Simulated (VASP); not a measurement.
Input of a VASP 6.6.1 run:

POSCAR

```
In
1.0
    5.2864609513      0.0000000000      0.0000000000
   -2.6432304757      4.5782094800      0.0000000000
    0.0000000000      0.0000000000      3.2406005632
In
3
Direct
    0.0000000000      0.0000000000      0.0000000000
    0.3333333333      0.6666666667      0.5000000000
    0.6666666667      0.3333333333      0.5000000000
```

INCAR.step1

```
PREC     = Accurate       # precision mode
ENCUT    = 600            # plane-wave cutoff, eV
ISMEAR   = -1             # smearing method
SIGMA    = 0.1            # smearing width, eV
LREAL    = F              # projectors in reciprocal space
LASPH    = T              # aspherical terms in the spheres
NELM     = 60             # most SCF steps
GGA      = PE             # functional
ALGO     = Normal         # electronic algorithm
EDIFF    = 1E-4           # SCF threshold, eV
LWAVE    = T              # write WAVECAR
LCHARG   = F              # write CHGCAR
```

File INCAR.step2:

```
PREC     = Accurate       # precision mode
ENCUT    = 600            # plane-wave cutoff, eV
EDIFF    = 1E-6           # SCF threshold, eV
ISMEAR   = -1             # smearing method
SIGMA    = 0.1            # smearing width, eV
LREAL    = F              # projectors in reciprocal space
LASPH    = T              # aspherical terms in the spheres
NELM     = 60             # most SCF steps
ALGO     = Normal         # electronic algorithm
ISIF     = 3              # what is computed and relaxed
LWAVE    = F              # write WAVECAR
LCHARG   = F              # write CHGCAR
METAGGA  = R2SCAN         # meta-GGA
LMIXTAU  = T            
IBRION   = 2              # ionic algorithm
NSW      = 80             # ionic steps
EDIFFG   = -0.01          # ionic threshold
ISTART   = 1
```

Contents of KPOINTS:

```
Automatic mesh
0
Gamma
  7 7 10
```

Potentials or basis: VASP PAW PBE potentials, release 64 (In_d).

Command:

```sh
$ cat potpaw_PBE.64/In_d/POTCAR > POTCAR
$ cp INCAR.step1 INCAR
$ mpirun -np 1 vasp_std > vasp.out
$ cp INCAR.step2 INCAR
$ mpirun -np 1 vasp_std > vasp.out
```

Problem. Estimate the band gap on the k mesh.

Solution. Zero (an odd number of electrons rules out a gap without spin polarisation).

Problem. Estimate the relaxed cell.

Solution. a = 5.312 Å, b = 5.312 Å, c = 3.288 Å, α = 90.00°, β = 90.00°, γ = 120.00°.

Problem. Estimate the space group after relaxing (to 0.1 Å).

Solution. P6/mmm (No. 191).

Problem. What does it give for the relaxed volume?

Solution. 26.78 Å³/atom.

Final structure:
```cif
data_structure
_symmetry_space_group_name_H-M 'P 1'
_symmetry_Int_Tables_number 1
_cell_length_a 5.3123
_cell_length_b 5.3123
_cell_length_c 3.2877
_cell_angle_alpha 90.000
_cell_angle_beta 90.000
_cell_angle_gamma 120.000
_cell_volume 80.35
loop_
_atom_site_label
_atom_site_type_symbol
_atom_site_fract_x
_atom_site_fract_y
_atom_site_fract_z
_atom_site_occupancy
In1 In 0.00000 0.00000 0.00000 1
In2 In 0.33333 0.66667 0.50000 1
In3 In 0.66667 0.33333 0.50000 1
```

Caveat: the PAW data sets were made with another functional, which shifts forces and pressure a little; spin-orbit coupling is left out, which moves the levels of the heavy elements.

Time and hardware: the r2SCAN cell relaxation behind this (3 atoms in its input) took 52 min of wall time on one MPI rank of Intel Xeon 8259CL. The host was shared, so the time is rough.
